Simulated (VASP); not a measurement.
Set up this calculation in VASP 6.6.1, as the native input.

```
Task                   : single point
Functional             : PBE
Potentials or basis    : VASP PAW PBE potentials, release 64 (In_d, As)
Cutoff                 : 520 eV
k mesh                 : 8 × 8 × 8
Occupations            : fermi-dirac, width 0.02 eV
Spin                   : no spin polarisation
Dipole correction      : no
Further INCAR settings : ALGO = Normal; EDIFF = 1e-06; NBANDS = 16
```

The structure of InAs lies in POSCAR:

```
InAs
1.0
   -0.0328476838      3.0522886940      3.0522886940
    3.0522886940     -0.0328476838      3.0522886940
    3.0522886940      3.0522886940     -0.0328476838
In As
1 1
Direct
   -0.0009266744     -0.0009266744     -0.0009266744
    0.2509266744      0.2509266744      0.2509266744
```

This cell differs from its parent crystal: epitaxial 111 strain +1.0%.

The input as run:

INCAR

```
  PREC = Accurate
  ENCUT = 520
  EDIFF = 1E-6
  ISMEAR = -1
  SIGMA = 0.02
  LREAL = False
  LASPH = True
  NELM = 100
  ALGO = Normal
  ISIF = 2
  LWAVE = False
  LCHARG = False
  GGA = PE
  NBANDS = 16
```

KPOINTS

```
regular mesh
0
Gamma
  8 8 8
```

Potentials or basis: VASP PAW PBE potentials, release 64 (In_d, As).

Run with:

```bash
$ cat potpaw_PBE.64/In_d/POTCAR potpaw_PBE.64/As/POTCAR > POTCAR
$ mpirun -np 1 vasp_std > vasp.out
```

Results of the run:

```json
{"Pressure": "1.3 GPa", "Largest force": "0.004 eV/Å", "Band gap on the k mesh": "0.10 eV"}
```

Caveat: the cell differs from its parent crystal (epitaxial 111 strain +1.0%); spin-orbit coupling is left out, which moves the levels of the heavy elements.

Run time: 61 s on 1 thread of Intel Xeon 8259CL (shared host), peak memory 0.22 GiB.
